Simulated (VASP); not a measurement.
A run of VASP 6.6.1 is set up as follows.

File INCAR:

```
ALGO = Normal ; EDIFF = 1E-6
ENCUT = 600 ; GGA = PE
GGA_COMPAT = False ; ISIF = 2
ISMEAR = 0 ; LASPH = True
LCHARG = False ; LREAL = False
LWAVE = False ; NBANDS = 37
NELM = 120 ; PREC = Accurate
SIGMA = 0.15
```

KPOINTS

```
k-points
0
Gamma
  3 3 3
```

POSCAR

```
Ta2Bi2O
1.0
   -2.6071761537      2.6071761537      3.6157625246
    2.6071761537     -2.6071761537      3.6157625246
    2.6071761537      2.6071761537     -3.6157625246
Ta Bi O
2 2 1
Direct
    0.2240312769      0.2240312769      0.0000000000
    0.7759687231      0.7759687231      0.0000000000
    0.5000000000      0.0000000000      0.5000000000
    0.0000000000      0.5000000000      0.5000000000
    0.5000000000      0.5000000000      0.0000000000
```

Potentials or basis: VASP PAW PBE potentials, release 64 (Ta_pv, Bi_d, O).

The run is started by

```bash
$ cat potpaw_PBE.64/Ta_pv/POTCAR potpaw_PBE.64/Bi_d/POTCAR potpaw_PBE.64/O/POTCAR > POTCAR
$ mpirun -np 1 vasp_std > vasp.out
```

Task: Predict the pressure.

Result: -0.3 GPa.

Task: Estimate the largest force.

Result: 0.049 eV/Å.

Stress tensor (GPa, compression positive):
```
-0.58  0.00  0.00
 0.00 -0.58  0.00
 0.00  0.00  0.30
```

Caveat: the k points lie up to 0.50 Å⁻¹ apart, too coarse for converged energies and pressures of a metal.

Timing: the PBE single point behind this (5 atoms in its input) took 50 s (wall time) on one MPI rank of Intel Xeon 8481C. The host was shared with other jobs, which can slow a run.
